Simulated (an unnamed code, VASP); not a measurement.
## Two plane-wave programs on LiB3Pt

```
Li B Pt
1.0
     3.68936    0.00000    0.00000
    -1.84468    3.19508    0.00000
     0.00000    0.00000    4.23994
Li B Pt
1 3 1
Direct
  0.00000 0.00000 0.50000
  0.50000 0.00000 0.50000
  0.00000 0.50000 0.50000
  0.50000 0.50000 0.50000
  0.00000 0.00000 0.00000
```

Alike in both runs: task relaxation of cell and atoms; functional PBE; k mesh 12 × 12 × 10; occupations gaussian, width 0.1 eV; no spin polarisation.

```csv
,VASP,unnamed code
version,VASP 6.6.1,unnamed code
potentials or method,"VASP PAW PBE potentials, release 64 (Li_sv, B, Pt)","scalar-relativistic, plane waves, PAW"
plane-wave cutoff (eV),600,420
valence electrons in the cell,22,30
```

VASP gave:

- gap on the k mesh at the Fermi level, each at its own relaxed structure (eV): none
- relaxed volume (Å³/atom): 10.12
- relaxed length of the cell vector where the two differ most in proportion (Å): 3.683

Question: Estimate the unnamed code's values.

Answer: gap on the k mesh at the Fermi level, each at its own relaxed structure (eV): none; relaxed volume (Å³/atom): 10.11; relaxed length of the cell vector where the two differ most in proportion (Å): 3.681.

A gap of «none» marks a metal or a gap that the smearing closes. VASP's potentials hold 22 valence electrons a cell and the unnamed code's 30, so a difference there can come from the potentials and not from the codes.

Neither program's run includes spin-orbit coupling. Noted on VASP's run: the cutoff is under 1.25 times that of the potentials, so the pressure is a little rough.

How long it took:

|  | VASP | unnamed code |
| --- | --- | --- |
| wall time | not given | 37 s |
| run on | 1 core | 1 thread |
| processor | Intel Xeon 8481C | Arm Neoverse V1 |
| launch command | `mpirun -np 1 vasp_std > vasp.out` | `dft run input.yaml --threads 1 --pin off --max-ram 2048MiB --backend cpu --events-out ev --progress --plain --runs-dir out` |

Each run was timed once on a host shared with other jobs, which can slow it. The unnamed code's time covers its whole relaxation, of 5 steps. The unnamed code was a development build. These times show the scale of the cost.
